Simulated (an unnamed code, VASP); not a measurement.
One calculation of InSe, two programs

```
In Se
1.0
     2.00000    1.15470    8.39984
    -2.00000    1.15470    8.39984
     0.00000   -2.30940    8.39984
In Se
2 2
Cartesian
  0.0000 0.0000 0.0000
  0.0000 0.0000 2.8274
  0.0000 0.0000 15.5103
  0.0000 0.0000 20.9156
```

Change from the starting cell: zz strain of +1 %, crystal datasets.

Alike in both runs: task electric field gradients; functional PBE; k mesh 7 × 7 × 7; occupations fermi-dirac, width 0.01 eV; no spin polarisation.

|  | VASP | unnamed code |
| --- | --- | --- |
| version | VASP 6.6.1 | unnamed code |
| potentials or method | VASP PAW PBE potentials, release 64 (In_d, Se), cutoff 520 eV | all-electron PAW with datasets made for the crystal, scalar-relativistic |

The unnamed code gave:

* gap on the k mesh at the Fermi level (eV): 0.76
* pressure (GPa): 2.4
* traceless stress, the component that is largest in VASP (GPa): -0.87
* rms of the force components (eV/Å): 0.113
* size of Vzz on the site where it differs most (V/Å²): 103.1

Q: Which values does VASP return?

A: gap on the k mesh at the Fermi level (eV): 0.74; pressure (GPa): 2.4; traceless stress, the component that is largest in VASP (GPa): -0.88; rms of the force components (eV/Å): 0.120; size of Vzz on the site where it differs most (V/Å²): 100.2.

Atom by atom the forces differ by 0.008 eV/Å (rms over components). The unnamed code ran all-electron here, and VASP with PAW potentials.

Cost of the runs:

- unnamed code: 33 s of wall time on 1 thread of an Arm Neoverse V1, started by `dft run input.yaml --threads 1 --pin off --max-ram 4096MiB --backend cpu --events-out ev --progress --plain --runs-dir out`.

Each run was timed once on a host shared with other jobs, which can slow it. A time includes anything else that the run computed. The unnamed code was a development build.
